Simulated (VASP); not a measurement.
Write the native input for VASP 6.6.1 that does the following.

```
Task                   : single point
Functional             : PBE
Potentials or basis    : VASP PAW PBE potentials, release 64 (Th, Te)
Cutoff                 : 500 eV
k mesh                 : 4 × 4 × 4
Occupations            : gaussian, width 0.05 eV
Spin                   : no spin polarisation
Dipole correction      : no
Further INCAR settings : ALGO = Normal; EDIFF = 1e-06; NBANDS = 19
```

The structure of ThTe2 lies in POSCAR:

```
ThTe2
1.0
    0.0000000000      3.9772563939      3.9772563939
    3.9772563939      0.0000000000      3.9772563939
    3.9772563939      3.9772563939      0.0000000000
Th Te
1 2
Direct
    0.0000000000      0.0000000000      0.0000000000
    0.2500000000      0.2500000000      0.2500000000
    0.7500000000      0.7500000000      0.7500000000
```

These files were run (other wordings do the same):

INCAR

```
PREC = Accurate
ENCUT = 500
EDIFF = 1E-6
ISMEAR = 0
SIGMA = 0.05
LREAL = False
LASPH = True
NELM = 200
ALGO = Normal
ISIF = 2
LWAVE = False
LCHARG = False
GGA = PE
NBANDS = 19
GGA_COMPAT = False
LMAXMIX = 6
```

KPOINTS

```
Automatic mesh
0
Gamma
  4 4 4
```

Potentials or basis: VASP PAW PBE potentials, release 64 (Th, Te).

The run is started by

```sh
$ cat potpaw_PBE.64/Th/POTCAR potpaw_PBE.64/Te/POTCAR > POTCAR
$ mpirun -np 1 vasp_std > vasp.out
```

Results of the run:

```
Pressure               : -6.4 GPa
Band gap on the k mesh : 0.97 eV
```

Caveat: the cell stands under tension; spin-orbit coupling is left out, which moves the levels of the heavy elements.

Wall time 21 s on 1 thread of Intel(R) Xeon(R) 6975P-C (Granite Rapids), with other jobs on the host, peak memory 0.26 GiB.
